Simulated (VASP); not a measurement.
Input of a VASP 6.6.1 run:

File INCAR:

```
SYSTEM = CrO2
PREC = Accurate
ENCUT = 700
EDIFF = 1E-6
ISMEAR = 0
SIGMA = 0.1
LREAL = .FALSE.
LASPH = .TRUE.
NELM = 200
ALGO = Normal
ISIF = 2
LWAVE = .FALSE.
LCHARG = .FALSE.
ISPIN = 2
MAGMOM = 1.78 1.78 0 0 0 0
LORBIT = 11
LMAXMIX = 4
GGA = PS
NBANDS = 39
GGA_COMPAT = .FALSE.
```

The input KPOINTS:

```
regular mesh
0
G
  4 4 8
  0 0 0
```

The input POSCAR:

```
CrO2
1.0
    4.3948821687      0.0000000000      0.0000000000
    0.0000000000      4.3948821687      0.0000000000
    0.0000000000      0.0000000000      2.8840379485
Cr O
2 4
Direct
    0.0000000000      0.0000000000      0.0000000000
    0.5000000000      0.5000000000      0.5000000000
    0.3033346287      0.3033346287      0.0000000000
    0.6966653713      0.6966653713      0.0000000000
    0.8033346287      0.1966653713      0.5000000000
    0.1966653713      0.8033346287      0.5000000000
```

Potentials or basis: VASP PAW PBE potentials, release 64 (Cr_sv, O).

Launch:

```bash
$ cat potpaw_PBE.64/Cr_sv/POTCAR potpaw_PBE.64/O/POTCAR > POTCAR
$ mpirun -np 1 vasp_std > vasp.out
```

(1) What does it give for the largest force?

(2) Predict the band gap on the k mesh.

(3) Predict the net moment.

Results:

(1) 0.010 eV/Å.

(2) zero (filled and empty bands overlap).

(3) 4.00 μB per cell.

Caveat: the PAW data sets were made with another functional, which shifts forces and pressure a little; semilocal functionals often make such compounds metallic where correlation or magnetic order opens a gap, which also shifts bond lengths; the run started ferromagnetic, and an antiferromagnetic order may lie lower in energy.

Cost: the PBEsol single point behind this (6 atoms in its input) needed 2.8 min on one MPI rank of Intel Xeon Platinum 8488C (Sapphire Rapids). The host was shared, so the time is rough.
